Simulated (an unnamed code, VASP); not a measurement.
**One calculation of ZrSe2, two programs**

Contents of POSCAR:

```
ZrSe2
1.0
    3.7980000000      0.0000000000      0.0000000000
   -1.8990000000      3.2891644836      0.0000000000
    0.0000000000      0.0000000000      6.1920000000
Zr Se
1 2
Direct
    0.0000000000      0.0000000000      0.0000000000
    0.3333333333      0.6666666667      0.2500000000
    0.6666666667      0.3333333333      0.7500000000
```

File INCAR.step1:

```
SYSTEM = ZrSe2
  ALGO = Normal
  EDIFF = 1E-5
  EDIFFG = -0.005
  ENCUT = 550
  GGA = PE
  GGA_COMPAT = .False.
  IBRION = 2
  ISIF = 3
  ISMEAR = -1
  LASPH = .True.
  LCHARG = .False.
  LREAL = .False.
  LWAVE = .True.
  NELM = 120
  NELMIN = 4
  NSW = 100
  PREC = Accurate
  SIGMA = 0.05
```

Contents of INCAR.step2:

```
SYSTEM = ZrSe2
  ALGO = Normal
  EDIFF = 1E-7
  EDIFFG = -0.002
  ENCUT = 550
  GGA_COMPAT = .False.
  IBRION = 2
  ISIF = 3
  ISMEAR = -1
  ISTART = 1
  LASPH = .True.
  LCHARG = .False.
  LMIXTAU = .True.
  LREAL = .False.
  LWAVE = .False.
  METAGGA = R2SCAN
  NELM = 120
  NELMIN = 4
  NSW = 100
  PREC = Accurate
  SIGMA = 0.05
```

Contents of KPOINTS:

```
k-points
0
Gamma
  10 10 6
  0 0 0
```

Input for the unnamed code:

```yaml
crystal:
  lattice:
    - [3.79800000001, 0.0, 0.0]
    - [-1.89900000001, 3.28916448358, 0.0]
    - [0.0, 0.0, 6.192]
  atoms:
    - { symbol: Zr, position: [0.0, 0.0, 0.0] }
    - { symbol: Se, position: [0.333333333333, 0.666666666667, 0.25] }
    - { symbol: Se, position: [0.666666666667, 0.333333333333, 0.75] }
kpoints:
  mp_grid: { grid: [10, 10, 6] }
scf:
  occupations: { method: fermi_dirac, width: 0.05 }
hamiltonian:
  xc: r2scan
  pseudopotentials: { kind: paw }
relax:
  f_tol: 0.002
  max_steps: 80
  cell: {}
output:
  forces: true
  stress: true
  write_density: true
  write_potential: true
  elf: true
  volumetric_format: npy
```

Alike in both runs: task relaxation of cell and atoms; functional r2SCAN; k mesh 10 × 10 × 6; occupations fermi-dirac, width 0.05 eV; no spin polarisation.

|  | VASP | unnamed code |
| --- | --- | --- |
| version | VASP 6.6.1 | unnamed code |
| potentials or method | VASP PAW PBE potentials, release 64 (Zr_sv, Se) | PAW with the unnamed code's default frozen-core files, scalar-relativistic |
| plane-wave cutoff (eV) | 550 | 500 |
| valence electrons in the cell | 24 | 44 |

The unnamed code gave:

```
relaxed volume (Å³/atom)                                                      : 26.88
relaxed length of the cell vector where the two differ most in proportion (Å) : 6.417
```

Problem. Which values does VASP return?

Solution. Relaxed volume (Å³/atom): 26.86; relaxed length of the cell vector where the two differ most in proportion (Å): 6.411.

VASP's potentials were made for PBE, not for r2SCAN. VASP's potentials hold 24 valence electrons a cell and the unnamed code's 44, so a difference there can come from the potentials and not from the codes.

Cost of the runs:

- unnamed code: 59 s of wall time on 2 threads of an Arm Neoverse V1, started by `dft run input.yaml --threads 2 --pin off --max-ram 6144MiB --backend cpu --events-out ev --progress --plain --runs-dir out`.

Each time is that of a single run on a host shared with other jobs, which can slow it. The unnamed code's time covers its whole relaxation, of 7 steps. The unnamed code was a development build. These times show the scale of the cost.
